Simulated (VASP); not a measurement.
# BAs (I-4m2) in VASP: notebook, part 2 of 2

VASP 6.6.1.

### Step 3. Single point, r2SCAN (strain +0.040 along x and y, +0.080 along z)

Contents of POSCAR:

```
BAs
1.0
    0.0000000000      2.4875938840      2.5832705719
    2.4875938840      0.0000000000      2.5832705719
    2.4875938840      2.4875938840      0.0000000000
B As
1 1
Direct
    0.0000000000      0.0000000000      0.0000000000
    0.7500000000      0.7500000000      0.7500000000
```

Contents of INCAR.step1:

```
SYSTEM = BAs
PREC = Accurate
ENCUT = 520
ISMEAR = 0
SIGMA = 0.05
LREAL = .FALSE.
LASPH = .TRUE.
NELM = 100
NBANDS = 11
GGA = PE
ALGO = Normal
EDIFF = 1E-4
LWAVE = .TRUE.
LCHARG = .FALSE.
```

Contents of INCAR.step2:

```
SYSTEM = BAs
PREC = Accurate
ENCUT = 520
EDIFF = 1E-7
ISMEAR = 0
SIGMA = 0.05
LREAL = .FALSE.
LASPH = .TRUE.
NELM = 100
ALGO = Normal
ISIF = 2
LWAVE = .FALSE.
LCHARG = .FALSE.
METAGGA = R2SCAN
LMIXTAU = .TRUE.
NBANDS = 11
ISTART = 1
```

Contents of KPOINTS:

```
regular mesh
0
G
  10 10 10
  0 0 0
```

Potentials or basis: VASP PAW PBE potentials, release 64 (B, As).

On the command line:

```sh
cat potpaw_PBE.64/B/POTCAR potpaw_PBE.64/As/POTCAR > POTCAR
cp INCAR.step1 INCAR
mpirun -np 1 vasp_std > vasp.out
cp INCAR.step2 INCAR
mpirun -np 1 vasp_std > vasp.out
```

OUTCAR:

```text
SYSTEM = BAs
   PREC = Accurate
   ENCUT = 520
   EDIFF = 1E-7
   ISMEAR = 0
   LREAL = .FALSE.
   LASPH = .TRUE.
   NELM = 100
   ISIF = 2
   METAGGA = R2SCAN
   ISTART = 1

 ion  position               nearest neighbor table
   1  0.000  0.000  0.000-   2 2.18   2 2.18   2 2.18   2 2.18
   2  0.750  0.750  0.750-   1 2.18   1 2.18   1 2.18   1 2.18

  LATTYP: Found a body centered tetragonal cell.
 ALAT       =     3.5179890084
 C/A-ratio  =     1.4686063917

  Lattice vectors:

[... 524 lines left out ...]

  FORCE on cell =-STRESS in cart. coord.  units (eV):
  Direction    XX          YY          ZZ          XY          YZ          ZX
  --------------------------------------------------------------------------------------
  -------------------------------------------------------------------------------------
  Total       -2.6626384     -2.6626384     -4.1460191      0.0000000      0.0000000      0.0000000
  in kB     -133.4332051   -133.4332051   -207.7700880      0.0000000      0.0000000      0.0000000
  external PRESSURE =    -158.2121661 kB  Pullay stress =       0.0000000 kB

 VOLUME and BASIS-vectors are now :
 -----------------------------------------------------------------------------
  energy-cutoff  :      520.00
  volume of cell :       31.97
      direct lattice vectors                 reciprocal lattice vectors
     0.000000000  2.487593884  2.583270572    -0.200997439  0.200997439  0.193553089
     2.487593884  0.000000000  2.583270572     0.200997439 -0.200997439  0.193553089
     2.487593884  2.487593884  0.000000000     0.200997439  0.200997439 -0.193553089

 POSITION                                       TOTAL-FORCE (eV/Angst)
 -----------------------------------------------------------------------------------
      0.00000      0.00000      0.00000         0.000000      0.000000      0.000000
      3.73139      3.73139      3.87491        -0.000000     -0.000000     -0.000000
 -----------------------------------------------------------------------------------
    total drift:                               -0.000000     -0.000000     -0.000000

  FREE ENERGIE OF THE ION-ELECTRON SYSTEM (eV)
  ---------------------------------------------------
  free  energy   TOTEN  =       -21.9814214667 eV

  energy  without entropy=      -21.9814214667  energy(sigma->0) =      -21.98142147
```

OUTCAR.step1:

```text
SYSTEM = BAs
   PREC = Accurate
   ENCUT = 520
   ISMEAR = 0
   LREAL = .FALSE.
   LASPH = .TRUE.
[... 558 lines left out ...]
      0.00000      0.00000      0.00000         0.000000      0.000000      0.000000
      3.73139      3.73139      3.87491        -0.000000     -0.000000     -0.000000
 -----------------------------------------------------------------------------------
    total drift:                               -0.000000     -0.000000     -0.000000

  FREE ENERGIE OF THE ION-ELECTRON SYSTEM (eV)
  ---------------------------------------------------
  free  energy   TOTEN  =       -11.2073333759 eV

  energy  without entropy=      -11.2073333759  energy(sigma->0) =      -11.20733338
```

OSZICAR.step1:

```text
N       E                     dE             d eps       ncg     rms          rms(c)
DAV:   1     0.120979583533E+02    0.12098E+02   -0.36288E+03  2244   0.629E+02
DAV:   2    -0.108342389252E+02   -0.22932E+02   -0.22019E+02  3068   0.990E+01
DAV:   3    -0.115793857192E+02   -0.74515E+00   -0.74356E+00  2771   0.168E+01
DAV:   4    -0.115818849565E+02   -0.24992E-02   -0.24991E-02  2451   0.112E+00
DAV:   5    -0.115818902051E+02   -0.52487E-05   -0.52486E-05  2701   0.548E-02    0.391E+00
DAV:   6    -0.112399631131E+02    0.34193E+00   -0.11372E+00  2346   0.393E+00    0.194E+00
DAV:   7    -0.112112886094E+02    0.28675E-01   -0.95978E-02  2638   0.159E+00    0.864E-01
DAV:   8    -0.112068649685E+02    0.44236E-02   -0.16006E-02  2466   0.706E-01    0.829E-02
DAV:   9    -0.112071627510E+02   -0.29778E-03   -0.84905E-04  2544   0.150E-01    0.445E-02
DAV:  10    -0.112073263088E+02   -0.16356E-03   -0.19738E-04  2391   0.838E-02    0.106E-02
DAV:  11    -0.112073333759E+02   -0.70671E-05   -0.72879E-06  1200   0.175E-02
   1 F= -.11207333E+02 E0= -.11207333E+02  d E =-.247921E-15
```

It took 2.1 min on 1 thread of AMD EPYC 7R13 (Zen 3), shared host; peak memory 0.16 GiB.

What came out:

* Free energy: -21.9814 eV
* Pressure: -15.8 GPa
* Band gap on the k mesh: 1.25 eV (least direct gap 2.98 eV)

Stress tensor (GPa, compression positive):
```
-13.34   0.00   0.00
  0.00 -13.34   0.00
  0.00   0.00 -20.78
```

Caveat: the cell differs from its parent crystal (strain +0.040 along x and y, +0.080 along z); the stress differs along the axes, from -21 to -13 GPa; the PAW data sets were made with another functional, which shifts forces and pressure a little. A k mesh can miss the band edges.
